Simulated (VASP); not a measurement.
# RaS in VASP: a series of runs

Runs on RaS. Level: PBEsol. Tasks: single point.

All numbers are computed with VASP 6.6.1; they aren't measurements. Logs are shortened: lines on timing, memory, paths and dates and some standing lists are left out, and cuts for length are marked.

## Step 1: The cell of the first run

It takes space group Fm-3m (No. 225, cubic). The conventional cell has a = 6.526 Å, b = 6.526 Å, c = 6.526 Å, α = 90.00°, β = 90.00°, γ = 90.00°. Within 4.3 Å of Ra (site symmetry m-3m) lie 6 S at 3.26 Å. Within 4.3 Å of S (site symmetry m-3m) lie 6 Ra at 3.26 Å.

## Step 2: Single point, PBEsol

File INCAR:

```
SYSTEM = RaS
PREC = Accurate
ENCUT = 520
EDIFF = 1E-6
ISMEAR = 0
SIGMA = 0.05
LREAL = .FALSE.
LASPH = .TRUE.
NELM = 80
ALGO = Normal
ISIF = 2
LWAVE = .FALSE.
LCHARG = .TRUE.
GGA = PS
LELF = .TRUE.
LVHAR = .TRUE.
NBANDS = 15
```

File KPOINTS:

```
Automatic mesh
0
G
  8 8 8
  0 0 0
```

File POSCAR:

```
RaS
1.0
    0.0000000000      3.2632254015      3.2632254015
    3.2632254015      0.0000000000      3.2632254015
    3.2632254015      3.2632254015      0.0000000000
Ra S
1 1
Direct
    0.5000000000      0.5000000000      0.5000000000
    0.0000000000      0.0000000000      0.0000000000
```

Potentials or basis: VASP PAW PBE potentials, release 64 (Ra_sv, S).

Run with:

```
cat potpaw_PBE.64/Ra_sv/POTCAR potpaw_PBE.64/S/POTCAR > POTCAR
mpirun -np 1 vasp_std > vasp.out
```

OUTCAR:

```text
SYSTEM = RaS
   PREC = Accurate
   ENCUT = 520
   EDIFF = 1E-6
   ISMEAR = 0
   LREAL = .FALSE.
   LASPH = .TRUE.
   NELM = 80
   ISIF = 2
   GGA = PS

 ion  position               nearest neighbor table
   1  0.500  0.500  0.500-
   2  0.000  0.000  0.000-

  LATTYP: Found a face centered cubic cell.
 ALAT       =     6.5264508030

  Lattice vectors:

 A1 = (   0.0000000000,   3.2632254015,   3.2632254015)
 A2 = (   3.2632254015,   0.0000000000,   3.2632254015)
 A3 = (   3.2632254015,   3.2632254015,   0.0000000000)

Analysis of symmetry for initial positions (statically):
=====================================================================
 Subroutine PRICEL returns:
 Original cell was already a primitive cell.

 Routine SETGRP: Setting up the symmetry group for a
 face centered cubic supercell.

 Subroutine GETGRP returns: Found 48 space group operations
 (whereof 48 operations were pure point group operations)
 out of a pool of 48 trial point group operations.

The static configuration has the point symmetry O_h .

Analysis of symmetry for dynamics (positions and initial velocities):
=====================================================================
 Subroutine PRICEL returns:
 Original cell was already a primitive cell.

 Routine SETGRP: Setting up the symmetry group for a
 face centered cubic supercell.

 Subroutine GETGRP returns: Found 48 space group operations
 (whereof 48 operations were pure point group operations)
 out of a pool of 48 trial point group operations.

The dynamic configuration has the point symmetry O_h .

 Subroutine INISYM returns: Found 48 space group operations
 (whereof 48 operations are pure point group operations),
 and found     1 'primitive' translations

----------------------------------------------------------------------------------------

                                     Primitive cell

  volume of cell :      69.4978

  direct lattice vectors                    reciprocal lattice vectors
     0.000000000  3.263225402  3.263225402    -0.153222637  0.153222637  0.153222637
     3.263225402  0.000000000  3.263225402     0.153222637 -0.153222637  0.153222637
     3.263225402  3.263225402  0.000000000     0.153222637  0.153222637 -0.153222637

  length of vectors
     4.614897620  4.614897620  4.614897620     0.265389392  0.265389392  0.265389392

  position of ions in fractional coordinates (direct lattice)
     0.500000000  0.500000000  0.500000000
     0.000000000  0.000000000  0.000000000

  ion indices of the primitive-cell ions
   primitive index   ion index
                 1           1
                 2           2

----------------------------------------------------------------------------------------

 KPOINTS: Automatic mesh

Automatic generation of k-mesh.
 Grid dimensions read from file:
 generate k-points for:    8    8    8

 Generating k-lattice:

  Cartesian coordinates                     Fractional coordinates (reciprocal lattice)
    -0.019152830  0.019152830  0.019152830     0.125000000  0.000000000  0.000000000
     0.019152830 -0.019152830  0.019152830     0.000000000  0.125000000  0.000000000
     0.019152830  0.019152830 -0.019152830     0.000000000  0.000000000  0.125000000

  Length of vectors
     0.033173674  0.033173674  0.033173674

  Shift w.r.t. Gamma in fractional coordinates (k-lattice)
     0.000000000  0.000000000  0.000000000

 Subroutine IBZKPT returns following result:
 ===========================================

 Found     29 irreducible k-points:

 Following reciprocal coordinates:
            Coordinates               Weight
  0.000000  0.000000  0.000000      1.000000
  0.125000  0.000000  0.000000      8.000000
  0.250000  0.000000  0.000000      8.000000
  0.375000  0.000000  0.000000      8.000000
  0.500000  0.000000  0.000000      4.000000
  0.125000  0.125000  0.000000      6.000000
[... 16 lines left out ...]
  0.500000  0.250000  0.125000     48.000000
 -0.375000  0.250000  0.125000     24.000000
 [... further k-points ...]
   k-points           NKPTS =     29   k-points in BZ     NKDIM =     29   number of bands    NBANDS=     15
   number of dos      NEDOS =    301   number of ions     NIONS =      2
   total plane-waves  NPLWV =  46656
   dimension x,y,z NGX =    36 NGY =   36 NGZ =   36
   dimension x,y,z NGXF=    72 NGYF=   72 NGZF=   72
   ions per type =               1   1
   NGX,Y,Z   is equivalent  to a cutoff of  12.97, 12.97, 12.97 a.u.
   NGXF,Y,Z  is equivalent  to a cutoff of  25.94, 25.94, 25.94 a.u.
 SYSTEM =  RaS
   PREC   = accura    normal or accurate (medium, high low for compatibility)
   ISTART =      0    job   : 0-new  1-cont  2-samecut
   ICHARG =      2    charge: 1-file 2-atom 10-const
   ISPIN  =      1    spin polarized calculation?
   LNONCOLLINEAR =      F non collinear calculations
   LSORBIT =      F    spin-orbit coupling
   LASPH  =      T    aspherical Exc in radial PAW
   ENCUT  =  520.0 eV  38.22 Ry    6.18 a.u.   8.58  8.58  8.58*2*pi/ulx,y,z
   NELM   =     80;   NELMIN=  2; NELMDL= -5     # of ELM steps
   EDIFF  = 0.1E-05   stopping-criterion for ELM
   LREAL  =      F    real-space projection
   EDIFFG = 0.1E-04   stopping-criterion for IOM
   NSW    =      0    number of steps for IOM
   IBRION =     -1    ionic relax: 0-MD 1-quasi-New 2-CG
   NFREE  =      0    steps in history (QN), initial steepest desc. (CG)
   ISIF   =      2    stress and relaxation
   ISYM   =      2    0-nonsym 1-usesym 2-fastsym
   POTIM  = 0.5000    time-step for ionic-motion
   TEBEG  =    0.0;   TEEND  =   0.0 temperature during run
   PSTRESS=    0.0 pullay stress
   NELECT =      16.0000    total number of electrons
   NUPDOWN=      -1.0000    fix difference up-down
   EMIN   =  10.00;   EMAX   =-10.00  energy-range for DOS
[... 5 lines left out ...]
     AMIX     =   0.40;   BMIX     =  1.00
     AMIX_MAG =   1.60;   BMIX_MAG =  1.00
  volume/ion in A,a.u.               =      34.75       234.50
  Fermi-wavevector in a.u.,A,eV,Ry     =   1.003362  1.896080 13.697472  1.006736
  Thomas-Fermi vector in A             =   2.135909
   LORBIT       =      0    0 simple, 1 ext, 2 COOP (PROOUT), +10 PAW based schemes
   GGA     = PS    functional components
   LHFCALC =     F    Hartree Fock is set to
   AEXX    =    0.0000 exact exchange contribution
   IVDW    =     0    specifies the selected vdW correction
   LEPSILON=     F    determine dielectric tensor
   LRPA    =     F    only Hartree local field effects (RPA)
 non-spin polarized calculation
 Gauss-broadening in eV      SIGMA  =   0.05
  energy-cutoff  :      520.00
  volume of cell :       69.50
 maximum number of plane-waves:      1895
 NGX is ok and might be reduce to    36
   NGX = 17   NGY = 17   NGZ = 17

 number of electron      16.0000000 magnetization

 Free energy of the ion-electron system (eV)
  ---------------------------------------------------
  ext. energy  EPLUGINS =         0.00000000
  ---------------------------------------------------
  free energy    TOTEN  =        -9.88972109 eV

  energy without entropy =       -9.88972109  energy(sigma->0) =       -9.88972109

 E-fermi :   2.5374     XC(G=0):  -8.9485

 val. band max:        2.2655454605   @ k =   0.5000   0.5000   0.0000
 cond. band min:       4.4727327449   @ k =   0.5000   0.5000   0.0000
 fundamental gap:      2.2071872844
 Fermi energy:         2.5373897391

 k-point     1 :       0.0000    0.0000    0.0000
  band No.  band energies     occupation
      1     -25.5766      2.00000
      2      -7.9988      2.00000
      3      -7.1691      2.00000
      4      -7.1691      2.00000
      5      -7.1691      2.00000
      6       2.2240      2.00000
      7       2.2240      2.00000
      8       2.2240      2.00000
      9       5.1140      0.00000
     10       6.4079      0.00000
     11       6.4079      0.00000
     12       6.4079      0.00000
     13       7.5888      0.00000
     14       7.5888      0.00000
     15       9.2380      0.00000

 k-point     2 :       0.1250    0.0000    0.0000
  band No.  band energies     occupation
      1     -25.5720      2.00000
      2      -8.2828      2.00000
      3      -7.1765      2.00000
      4      -7.1765      2.00000
      5      -6.8789      2.00000
      6       1.7872      2.00000
      7       2.0496      2.00000
      8       2.0496      2.00000
      9       5.7464      0.00000
     10       6.3510      0.00000
     11       6.6307      0.00000
     12       6.6307      0.00000
     13       8.0103      0.00000
     14       8.0103      0.00000
     15       9.8687      0.00000

 k-point     3 :       0.2500    0.0000    0.0000
  band No.  band energies     occupation
      1     -25.5612      2.00000
      2      -8.6998      2.00000
      3      -7.1939      2.00000
      4      -7.1939      2.00000
      5      -6.4458      2.00000
      6       1.0523      2.00000
      7       1.6908      2.00000
      8       1.6908      2.00000
      9       6.3754      0.00000
     10       7.1675      0.00000
     11       7.2722      0.00000
     12       7.2722      0.00000
     13       9.0891      0.00000
     14       9.0891      0.00000
     15      11.2184      0.00000

 k-point     4 :       0.3750    0.0000    0.0000
  band No.  band energies     occupation
      1     -25.5502      2.00000
      2      -8.9967      2.00000
      3      -7.2110      2.00000
      4      -7.2110      2.00000
      5      -6.1306      2.00000
      6       0.5000      2.00000
      7       1.3910      2.00000
      8       1.3910      2.00000
      9       6.9433      0.00000
     10       8.2155      0.00000
     11       8.2626      0.00000
     12       8.2626      0.00000
     13      10.3422      0.00000
     14      10.3422      0.00000
     15      11.5738      0.00000
[... 307 lines left out ...]
 k-point    22 :       0.3750    0.2500    0.1250
  band No.  band energies     occupation
      1     -25.5532      2.00000
      2      -8.7056      2.00000
      3      -7.3604      2.00000
      4      -7.2361      2.00000
      5      -6.4622      2.00000
      6       0.9086      2.00000
      7       1.6361      2.00000
      8       2.0943      2.00000
      9       5.6986      0.00000
     10       7.0676      0.00000
     11       7.9759      0.00000
     12       8.6841      0.00000
     13       8.8605      0.00000
     14      10.5174      0.00000
     15      11.7970      0.00000

 k-point    23 :       0.5000    0.2500    0.1250
  band No.  band energies     occupation
      1     -25.5445      2.00000
      2      -8.8179      2.00000
      3      -7.4342      2.00000
      4      -7.2874      2.00000
      5      -6.3809      2.00000
      6       0.8526      2.00000
      7       1.4709      2.00000
      8       1.9148      2.00000
      9       6.1509      0.00000
     10       7.7861      0.00000
     11       8.7076      0.00000
     12       8.8384      0.00000
     13       9.9816      0.00000
     14      10.7948      0.00000
     15      11.4327      0.00000

 k-point    24 :      -0.3750    0.2500    0.1250
  band No.  band energies     occupation
      1     -25.5409      2.00000
      2      -8.8616      2.00000
      3      -7.4472      2.00000
      4      -7.3280      2.00000
      5      -6.3488      2.00000
      6       0.8178      2.00000
      7       1.5607      2.00000
      8       1.6897      2.00000
      9       6.9708      0.00000
     10       7.1459      0.00000
     11       9.2885      0.00000
     12       9.4639      0.00000
     13      10.1287      0.00000
     14      10.6712      0.00000
     15      11.5702      0.00000

 [... further k-points ...]
[... 5 lines left out ...]
  --------------------------------------------------------------------------------------
  -------------------------------------------------------------------------------------
  Total        0.0075539      0.0075539      0.0075539     -0.0000000      0.0000000     -0.0000000
  in kB        0.1741447      0.1741447      0.1741447     -0.0000000      0.0000000     -0.0000000
  external PRESSURE =       0.1741447 kB  Pullay stress =       0.0000000 kB

 VOLUME and BASIS-vectors are now :
 -----------------------------------------------------------------------------
  energy-cutoff  :      520.00
  volume of cell :       69.50
      direct lattice vectors                 reciprocal lattice vectors
     0.000000000  3.263225402  3.263225402    -0.153222637  0.153222637  0.153222637
     3.263225402  0.000000000  3.263225402     0.153222637 -0.153222637  0.153222637
     3.263225402  3.263225402  0.000000000     0.153222637  0.153222637 -0.153222637

 POSITION                                       TOTAL-FORCE (eV/Angst)
 -----------------------------------------------------------------------------------
      3.26323      3.26323      3.26323        -0.000000      0.000000      0.000000
      0.00000      0.00000      0.00000         0.000000     -0.000000     -0.000000
 -----------------------------------------------------------------------------------
    total drift:                                0.000000      0.000000      0.000000

  FREE ENERGIE OF THE ION-ELECTRON SYSTEM (eV)
  ---------------------------------------------------
  free  energy   TOTEN  =        -9.8897210873 eV

  energy  without entropy=       -9.8897210873  energy(sigma->0) =       -9.88972109
```

Wall time 33 s (1 thread of Intel Xeon Platinum 8375C at 2.90GHz (Ice Lake), shared host); peak memory 0.23 GiB.

What came out:

```
Free energy            : -9.8897 eV
Pressure               : 0.0 GPa
Band gap on the k mesh : 2.21 eV
```

Levels at points of the mesh, in eV from the valence-band top:
```csv
k point,band 4,band 5,band 6,band 7,band 8,band 9,band 10,band 11,band 12,band 13
"(0.00, 0.00, 0.00)",-9.43,-9.43,-0.04,-0.04,-0.04,2.85,4.14,4.14,4.14,5.32
"(0.50, 0.00, 0.00)",-9.48,-8.28,-1.97,-0.99,-0.99,5.46,5.67,6.93,6.93,7.73
"(0.50, 0.50, 0.00)",-9.71,-9.71,-0.10,0.00,0.00,2.21,5.70,6.69,7.62,7.77
```

Caveat: the PAW data sets were made with another functional, which shifts forces and pressure a little; spin-orbit coupling is left out, which moves the levels of the heavy elements.

## Step 3: Single point, PBEsol

This run uses another cell than the first one, of 40.58 Å³/atom.

File INCAR:

```
PREC = Accurate ; ENCUT = 520
EDIFF = 1E-7 ; ISMEAR = 0
SIGMA = 0.05 ; LREAL = False
LASPH = True ; NELM = 100
ALGO = Fast ; ISIF = 2
LWAVE = False ; LCHARG = False
GGA = PS ; NBANDS = 15
```

File KPOINTS:

```
Automatic mesh
0
Gamma
  8 8 8
```

File POSCAR:

```
RaS
1.0
    0.0000000000      3.4364216695      3.4364216695
    3.4364216695      0.0000000000      3.4364216695
    3.4364216695      3.4364216695      0.0000000000
Ra S
1 1
Direct
    0.5000000000      0.5000000000      0.5000000000
    0.0000000000      0.0000000000      0.0000000000
```

Potentials or basis: VASP PAW PBE potentials, release 64 (Ra_sv, S).

Run with:

```
cat potpaw_PBE.64/Ra_sv/POTCAR potpaw_PBE.64/S/POTCAR > POTCAR
mpirun -np 1 vasp_std > vasp.out
```

It took 67 s on 1 thread of Intel Xeon Platinum 8375C at 2.90GHz (Ice Lake), shared host; peak memory 0.24 GiB.

The run converged. Its results:

```yaml
Free_energy: -9.6952 eV
Pressure: -4.7 GPa
Band_gap_on_the_k_mesh: 2.26 eV
```

Levels at points of the mesh, in eV from the valence-band top:
| k point | band 4 | band 5 | band 6 | band 7 | band 8 | band 9 | band 10 | band 11 | band 12 | band 13 |
| --- | --- | --- | --- | --- | --- | --- | --- | --- | --- | --- |
| (0.00, 0.00, 0.00) | -9.93 | -9.93 | 0.00 | 0.00 | 0.00 | 2.26 | 4.10 | 4.10 | 4.10 | 5.10 |
| (0.50, 0.00, 0.00) | -9.97 | -8.85 | -1.63 | -0.72 | -0.72 | 5.07 | 5.16 | 6.32 | 6.32 | 7.49 |
| (0.50, 0.50, 0.00) | -10.09 | -9.92 | -0.31 | -0.07 | -0.07 | 2.43 | 4.88 | 6.24 | 6.87 | 7.01 |

Caveat: the cell stands under tension; the PAW data sets were made with another functional, which shifts forces and pressure a little; spin-orbit coupling is left out, which moves the levels of the heavy elements. A k mesh can miss the band edges.

## Step 4: Single point, PBEsol

File INCAR:

```
SYSTEM = RaS
ALGO = Normal
EDIFF = 1E-6
ENCUT = 520
GGA = PS
ISIF = 2
ISMEAR = 0
LASPH = .TRUE.
LCHARG = .FALSE.
LREAL = .FALSE.
LWAVE = .FALSE.
NBANDS = 15
NELM = 100
PREC = Accurate
SIGMA = 0.05
```

File KPOINTS:

```
k-points
0
G
  8 8 8
  0 0 0
```

File POSCAR:

```
RaS
1.0
    0.0000000000      3.3121737825      3.3121737825
    3.2632254015      0.0489483810      3.2632254015
    3.2632254015      3.2632254015      0.0489483810
Ra S
1 1
Direct
    0.5000000000      0.5000000000      0.5000000000
    0.0000000000      0.0000000000      0.0000000000
```

Run with:

```
cat potpaw_PBE.64/Ra_sv/POTCAR potpaw_PBE.64/S/POTCAR > POTCAR
mpirun -np 1 vasp_std > vasp.out
```

It took 98 s on 1 thread of Intel Xeon Platinum 8375C at 2.90GHz (Ice Lake), shared host; peak memory 0.29 GiB.

The run converged. Its results:

```yaml
Free_energy: -9.8867 eV
Pressure: 0.0 GPa
Band_gap_on_the_k_mesh: 2.18 eV
```

Stress tensor (GPa, compression positive):
```
 0.00  0.00  0.00
 0.00  0.01 -0.47
 0.00 -0.47  0.01
```

Levels at points of the mesh, in eV from the valence-band top:
```csv
k point,band 4,band 5,band 6,band 7,band 8,band 9,band 10,band 11,band 12,band 13
"(0.00, 0.00, 0.00)",-9.47,-9.45,-0.09,-0.07,-0.04,2.81,3.98,4.12,4.25,5.30
"(0.50, 0.00, 0.00)",-9.50,-8.29,-2.00,-1.02,-0.93,5.41,5.58,6.74,6.97,7.63
"(0.00, 0.50, 0.00)",-9.52,-8.34,-1.99,-1.09,-1.01,5.44,5.65,6.84,7.11,7.61
"(0.50, 0.50, 0.00)",-9.74,-9.74,-0.13,-0.03,-0.03,2.18,5.66,6.65,7.60,7.71
"(0.00, 0.50, 0.50)",-9.76,-9.71,-0.13,-0.05,0.00,2.18,5.68,6.67,7.59,7.74
```

Caveat: the PAW data sets were made with another functional, which shifts forces and pressure a little; spin-orbit coupling is left out, which moves the levels of the heavy elements. A k mesh can miss the band edges.

## Step 5: Overview

```tsv
cell	gap on the mesh (eV)	pressure (GPa)
a = 4.615 Å, angles 60.0°, 2 atoms	2.21	0.0
a = 4.860 Å, angles 60.0°, 2 atoms	2.26	-4.7
a = 4.684, b = 4.615, c = 4.615 Å, angles 59.0, 59.5, 59.5°, 2 atoms	2.18	0.0
```

Alike in all rows: task single point; level PBEsol; potentials or basis VASP PAW PBE potentials, release 64 (Ra_sv, S); no spin polarisation; k mesh 8 × 8 × 8; cutoff (eV) 520; smearing gaussian 0.05 eV.

Caveats: the PAW data sets were made with another functional, which shifts forces and pressure a little; spin-orbit coupling is left out, which moves the levels of the heavy elements; the cell stands under tension (at least some runs).

Total energies depend on the potentials used, so only differences within one code and one set of settings carry meaning.
